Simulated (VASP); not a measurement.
# MoS2 in VASP: single point with PBEsol

Aim: the single point of MoS2 with PBEsol.

All numbers are computed with VASP 6.6.1; they aren't measurements. Logs are shortened: lines on timing, memory, paths and dates and some standing lists are left out, and cuts for length are marked.

### Step 1. The cell of the first run

The cell holds a sheet with vacuum, 3 atoms: a = 3.141 Å, b = 3.141 Å, c = 30.040 Å, α = 90.00°, β = 90.00°, γ = 120.00°.

### Step 2. Single point, PBEsol

INCAR

```
SYSTEM = MoS2
ALGO     = Normal         ! electronic algorithm
DIPOL    = 0.5 0.5 0.285
EDIFF    = 1E-6           ! SCF threshold, eV
ENCUT    = 400            ! plane-wave cutoff, eV
GGA      = PS             ! functional
GGA_COMPAT= .False.      
IDIPOL   = 3            
ISIF     = 2              ! what is computed and relaxed
ISMEAR   = 0              ! smearing method
LASPH    = .True.         ! aspherical terms in the spheres
LCHARG   = .False.        ! write CHGCAR
LDIPOL   = .True.       
LREAL    = .False.        ! projectors in reciprocal space
LWAVE    = .False.        ! write WAVECAR
NBANDS   = 20             ! bands
NELM     = 120            ! most SCF steps
NELMDL   = -8           
PREC     = Accurate       ! precision mode
SIGMA    = 0.03           ! smearing width, eV
```

KPOINTS

```
k-points
0
Gamma
  12 12 1
  0 0 0
```

POSCAR

```
MoS2
1.0
    3.1406557687      0.0000000000      0.0000000000
   -1.5703278844      2.7198876803      0.0000000000
    0.0000000000      0.0000000000     30.0399999981
S Mo
2 1
Direct
    0.6666666667      0.3333333333      0.2330742878
    0.6666666667      0.3333333333      0.3368325032
    0.3333333333      0.6666666667      0.2849533955
```

Potentials or basis: VASP PAW PBE potentials, release 64 (S, Mo_sv).

Started as:

```console
cat potpaw_PBE.64/S/POTCAR potpaw_PBE.64/Mo_sv/POTCAR > POTCAR
mpirun -np 1 vasp_std > vasp.out
```

OUTCAR:

```text
SYSTEM = MoS2
   EDIFF = 1E-6
   ENCUT = 400
   GGA = PS
   ISIF = 2
   ISMEAR = 0
   LASPH = .True.
   LREAL = .False.
   NELM = 120
   NELMDL = -8
   PREC = Accurate

 ion  position               nearest neighbor table
   1  0.667  0.333  0.233-   3 2.39   3 2.39   3 2.39
   2  0.667  0.333  0.337-   3 2.39   3 2.39   3 2.39
   3  0.333  0.667  0.285-   1 2.39   2 2.39   1 2.39   2 2.39   1 2.39   2 2.39

  LATTYP: Found a hexagonal cell.
 ALAT       =     3.1406557687
 C/A-ratio  =     9.5648814166

  Lattice vectors:

 A1 = (   3.1406557687,   0.0000000000,   0.0000000000)
 A2 = (  -1.5703278844,   2.7198876803,   0.0000000000)
 A3 = (   0.0000000000,   0.0000000000,  30.0399999981)

Analysis of symmetry for initial positions (statically):
=====================================================================
 Subroutine PRICEL returns:
 Original cell was already a primitive cell.

 Routine SETGRP: Setting up the symmetry group for a
 hexagonal supercell.

 Subroutine GETGRP returns: Found 12 space group operations
 (whereof  6 operations were pure point group operations)
 out of a pool of 24 trial point group operations.

The static configuration has the point symmetry C_3v.
 The point group associated with its full space group is D_3h.

Analysis of symmetry for dynamics (positions and initial velocities):
=====================================================================
 Subroutine PRICEL returns:
 Original cell was already a primitive cell.

 Routine SETGRP: Setting up the symmetry group for a
 hexagonal supercell.

 Subroutine GETGRP returns: Found 12 space group operations
 (whereof  6 operations were pure point group operations)
 out of a pool of 24 trial point group operations.

The dynamic configuration has the point symmetry C_3v.
 The point group associated with its full space group is D_3h.

 Subroutine INISYM returns: Found 12 space group operations
 (whereof  6 operations are pure point group operations),
 and found     1 'primitive' translations

----------------------------------------------------------------------------------------

                                     Primitive cell

  volume of cell :     256.6086

  direct lattice vectors                    reciprocal lattice vectors
     3.140655769  0.000000000  0.000000000     0.318404841  0.183831121  0.000000000
    -1.570327884  2.719887680  0.000000000     0.000000000  0.367662241  0.000000000
     0.000000000  0.000000000 30.039999998     0.000000000  0.000000000  0.033288948

  length of vectors
     3.140655769  3.140655769 30.039999998     0.367662241  0.367662241  0.033288948

  position of ions in fractional coordinates (direct lattice)
     0.666666667  0.333333333  0.233074288
     0.666666667  0.333333333  0.336832503
     0.333333333  0.666666667  0.284953395

  ion indices of the primitive-cell ions
   primitive index   ion index
                 1           1
                 2           2
                 3           3

----------------------------------------------------------------------------------------

 KPOINTS: k-points

Automatic generation of k-mesh.
 Grid dimensions read from file:
 generate k-points for:   12   12    1

 Generating k-lattice:

  Cartesian coordinates                     Fractional coordinates (reciprocal lattice)
     0.026533737  0.015319260  0.000000000     0.083333333  0.000000000  0.000000000
     0.000000000  0.030638520  0.000000000     0.000000000  0.083333333  0.000000000
     0.000000000  0.000000000  0.033288948     0.000000000  0.000000000  1.000000000

  Length of vectors
     0.030638520  0.030638520  0.033288948

  Shift w.r.t. Gamma in fractional coordinates (k-lattice)
     0.000000000  0.000000000  0.000000000

 Subroutine IBZKPT returns following result:
 ===========================================

 Found     19 irreducible k-points:

 Following reciprocal coordinates:
            Coordinates               Weight
  0.000000  0.000000  0.000000      1.000000
  0.083333  0.000000  0.000000      6.000000
  0.166667  0.000000  0.000000      6.000000
  0.250000  0.000000  0.000000      6.000000
  0.333333  0.000000  0.000000      6.000000
  0.416667  0.000000  0.000000      6.000000
[... 11 lines left out ...]
  0.333333  0.250000  0.000000     12.000000
  0.333333  0.333333  0.000000      2.000000
   k-points           NKPTS =     19   k-points in BZ     NKDIM =     19   number of bands    NBANDS=     20
   number of dos      NEDOS =    301   number of ions     NIONS =      3
   total plane-waves  NPLWV =  78400
   dimension x,y,z NGX =    20 NGY =   20 NGZ =  196
   dimension x,y,z NGXF=    40 NGYF=   40 NGZF=  392
   ions per type =               2   1
   NGX,Y,Z   is equivalent  to a cutoff of  10.59, 10.59, 10.85 a.u.
   NGXF,Y,Z  is equivalent  to a cutoff of  21.17, 21.17, 21.69 a.u.
 SYSTEM =  MoS2
   PREC   = accura    normal or accurate (medium, high low for compatibility)
   ISTART =      0    job   : 0-new  1-cont  2-samecut
   ICHARG =      2    charge: 1-file 2-atom 10-const
   ISPIN  =      1    spin polarized calculation?
   LNONCOLLINEAR =      F non collinear calculations
   LSORBIT =      F    spin-orbit coupling
   LASPH  =      T    aspherical Exc in radial PAW
   ENCUT  =  400.0 eV  29.40 Ry    5.42 a.u.   5.12  5.12 48.99*2*pi/ulx,y,z
   NELM   =    120;   NELMIN=  2; NELMDL= -8     # of ELM steps
   EDIFF  = 0.1E-05   stopping-criterion for ELM
   LREAL  =      F    real-space projection
   EDIFFG = 0.1E-04   stopping-criterion for IOM
   NSW    =      0    number of steps for IOM
   IBRION =     -1    ionic relax: 0-MD 1-quasi-New 2-CG
   NFREE  =      0    steps in history (QN), initial steepest desc. (CG)
   ISIF   =      2    stress and relaxation
   ISYM   =      2    0-nonsym 1-usesym 2-fastsym
   POTIM  = 0.5000    time-step for ionic-motion
   TEBEG  =    0.0;   TEEND  =   0.0 temperature during run
   PSTRESS=    0.0 pullay stress
   NELECT =      26.0000    total number of electrons
   NUPDOWN=      -1.0000    fix difference up-down
   EMIN   =  10.00;   EMAX   =-10.00  energy-range for DOS
   EFERMI =   0.00;   METHOD = LEGACY
   ISMEAR =     0;   SIGMA  =   0.03  broadening in eV -4-tet -1-fermi 0-gaus
   EFERMI_NEDOS =   21; number of points for ismear=-14 and -15
   IALGO  =     38    algorithm
   IMIX   =      4    mixing-type and parameters
     AMIX     =   0.40;   BMIX     =  1.00
     AMIX_MAG =   1.60;   BMIX_MAG =  1.00
  volume/ion in A,a.u.               =      85.54       577.23
  Fermi-wavevector in a.u.,A,eV,Ry     =   0.763207  1.442252  7.925183  0.582485
  Thomas-Fermi vector in A             =   1.862838
   LORBIT       =      0    0 simple, 1 ext, 2 COOP (PROOUT), +10 PAW based schemes
   GGA     = PS    functional components
   LHFCALC =     F    Hartree Fock is set to
   AEXX    =    0.0000 exact exchange contribution
   IVDW    =     0    specifies the selected vdW correction
   LEPSILON=     F    determine dielectric tensor
   LRPA    =     F    only Hartree local field effects (RPA)
 non-spin polarized calculation
 Gauss-broadening in eV      SIGMA  =   0.03
  energy-cutoff  :      400.00
  volume of cell :      256.61
 maximum number of plane-waves:      4686
   NGX = 11   NGY = 11   NGZ = 97

 dipolmoment           0.000000      0.000000     -0.000006 electrons x Angstroem

 number of electron      26.0000005 magnetization

 dipolmoment           0.000000      0.000000      0.000004 electrons x Angstroem

 Free energy of the ion-electron system (eV)
  ---------------------------------------------------
  ext. energy  EPLUGINS =         0.00000000
  ---------------------------------------------------
  free energy    TOTEN  =       -23.42293044 eV

  energy without entropy =      -23.42293044  energy(sigma->0) =      -23.42293044

 E-fermi :  -2.9691     XC(G=0):  -2.6015

 val. band max:       -3.2935168805   @ k =   0.3333   0.3333   0.0000
 cond. band min:      -1.4823352575   @ k =   0.3333   0.3333   0.0000
 fundamental gap:      1.8111816230
 Fermi energy:        -2.9690699691

 k-point     1 :       0.0000    0.0000    0.0000
  band No.  band energies     occupation
      1     -63.9872      2.00000
      2     -38.2026      2.00000
      3     -37.9382      2.00000
      4     -37.9382      2.00000
      5     -17.5146      2.00000
      6     -16.1539      2.00000
[... 12 lines left out ...]
     19       2.3489      0.00000
     20       2.7049      0.00000

 k-point     2 :       0.0833    0.0000    0.0000
  band No.  band energies     occupation
      1     -63.9842      2.00000
      2     -38.1966      2.00000
      3     -37.9678      2.00000
      4     -37.9449      2.00000
      5     -17.4048      2.00000
      6     -16.1089      2.00000
[... 12 lines left out ...]
     19       2.4887      0.00000
     20       2.8564      0.00000

 k-point     3 :       0.1667    0.0000    0.0000
  band No.  band energies     occupation
      1     -63.9759      2.00000
      2     -38.1805      2.00000
      3     -38.0490      2.00000
      4     -37.9632      2.00000
      5     -17.0920      2.00000
      6     -15.9813      2.00000
[... 12 lines left out ...]
     19       2.8977      0.00000
     20       3.2809      0.00000

 k-point     4 :       0.2500    0.0000    0.0000
  band No.  band energies     occupation
      1     -63.9645      2.00000
      2     -38.1584      2.00000
      3     -38.1582      2.00000
      4     -37.9883      2.00000
      5     -16.6274      2.00000
      6     -15.7932      2.00000
[... 314 lines left out ...]
 k-point    18 :       0.3333    0.2500    0.0000
  band No.  band energies     occupation
      1     -63.9375      2.00000
      2     -38.2969      2.00000
      3     -38.1641      2.00000
      4     -38.1058      2.00000
      5     -15.2741      2.00000
      6     -15.2188      2.00000
[... 12 lines left out ...]
     19       5.0016      0.00000
     20       6.0875      0.00000

 k-point    19 :       0.3333    0.3333    0.0000
  band No.  band energies     occupation
      1     -63.9360      2.00000
      2     -38.2645      2.00000
      3     -38.2147      2.00000
      4     -38.1028      2.00000
      5     -15.1873      2.00000
      6     -15.1732      2.00000
[... 12 lines left out ...]
     19       4.3406      0.00000
     20       6.3811      0.00000

------------------------ aborting loop because EDIFF is reached ----------------------------------------

 vacuum level on the upper side and lower side of the slab       (xc-potential included)        -0.007        -0.007

  FORCE on cell =-STRESS in cart. coord.  units (eV):
  Direction    XX          YY          ZZ          XY          YZ          ZX
  --------------------------------------------------------------------------------------
  -------------------------------------------------------------------------------------
  Total       -0.0900038     -0.0900038     -0.1074634      0.0000000      0.0000000      0.0000000
  in kB       -0.5619534     -0.5619534     -0.6709648      0.0000000      0.0000000      0.0000000
  external PRESSURE =      -0.5982906 kB  Pullay stress =       0.0000000 kB

 VOLUME and BASIS-vectors are now :
 -----------------------------------------------------------------------------
  energy-cutoff  :      400.00
  volume of cell :      256.61
      direct lattice vectors                 reciprocal lattice vectors
     3.140655769  0.000000000  0.000000000     0.318404841  0.183831121  0.000000000
    -1.570327884  2.719887680  0.000000000     0.000000000  0.367662241  0.000000000
     0.000000000  0.000000000 30.039999998     0.000000000  0.000000000  0.033288948

 POSITION                                       TOTAL-FORCE (eV/Angst)
 -----------------------------------------------------------------------------------
      1.57033      0.90663      7.00155         0.000000     -0.000000     -0.002067
      1.57033      0.90663     10.11845        -0.000000      0.000000      0.002067
     -0.00000      1.81326      8.56000        -0.000000     -0.000000     -0.000000
 -----------------------------------------------------------------------------------
    total drift:                                0.000001     -0.000000      0.000062

  FREE ENERGIE OF THE ION-ELECTRON SYSTEM (eV)
  ---------------------------------------------------
  free  energy   TOTEN  =       -23.4229304374 eV

  energy  without entropy=      -23.4229304374  energy(sigma->0) =      -23.42293044

 vacuum level on the upper side and lower side of the slab         2.638         2.638
```

It took 100 s on 1 thread of Intel Xeon (Emerald Rapids), shared host; peak memory 0.29 GiB.

What came out:

- Free energy: -23.4229 eV
- Band gap on the k mesh: 1.81 eV

Forces in eV/Å, atoms in the order of the input:
```
S    0.000  0.000 -0.002
S    0.000  0.000  0.002
Mo   0.000  0.000  0.000
```

Caveat: the PAW data sets were made with another functional, which shifts forces and pressure a little.
